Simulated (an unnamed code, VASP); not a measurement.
**KF in VASP and in the unnamed code**

```
K F
1.0
     0.00000    2.67185    2.67185
     2.77872    0.00000    2.67185
     2.77872    2.67185    0.00000
K F
1 1
Direct
  0.00000 0.00000 0.00000
  0.50000 0.50000 0.50000
```

Alike in both runs: task relaxation of the atoms; functional PBE; k mesh 9 × 9 × 9; occupations fermi-dirac, width 0.05 eV; no spin polarisation.

```csv
,VASP,unnamed code
version,VASP 6.6.1,unnamed code
potentials or method,"VASP PAW PBE potentials, release 64 (K_sv, F)",unnamed-code PAW
plane-wave cutoff (eV),520,420
valence electrons in the cell,16,16
```

The unnamed code gave:

```
gap on the k mesh at the Fermi level, each at its own relaxed structure (eV) : 5.96
```

Q: Which values does VASP return?

A: gap on the k mesh at the Fermi level, each at its own relaxed structure (eV): 5.94.

Noted on VASP's run: the relaxation stopped at its first step, so nothing moved. Noted on the unnamed code's run: the relaxation stopped at its first step, so nothing moved; odd divisions of the mesh miss points on the zone boundary, where band edges often lie, so the gap on the mesh can be too wide.

Cost of the runs:

|  | VASP | unnamed code |
| --- | --- | --- |
| wall time | not given | 2.2 s |
| run on | 1 core | 2 threads |
| processor | Intel Xeon Platinum 8259CL (Skylake/Cascade Lake) | Intel Xeon at 2.7 GHz |
| launch command | `mpirun -np 1 vasp_std > vasp.out` | `dft run input.yaml --threads 2 --pin off --max-ram 5632MiB --backend cpu --events-out ev --progress --plain --runs-dir out` |

Each time is that of a single run on a shared host, so it is rough. The unnamed code's time covers its whole relaxation. The unnamed code was a development build.
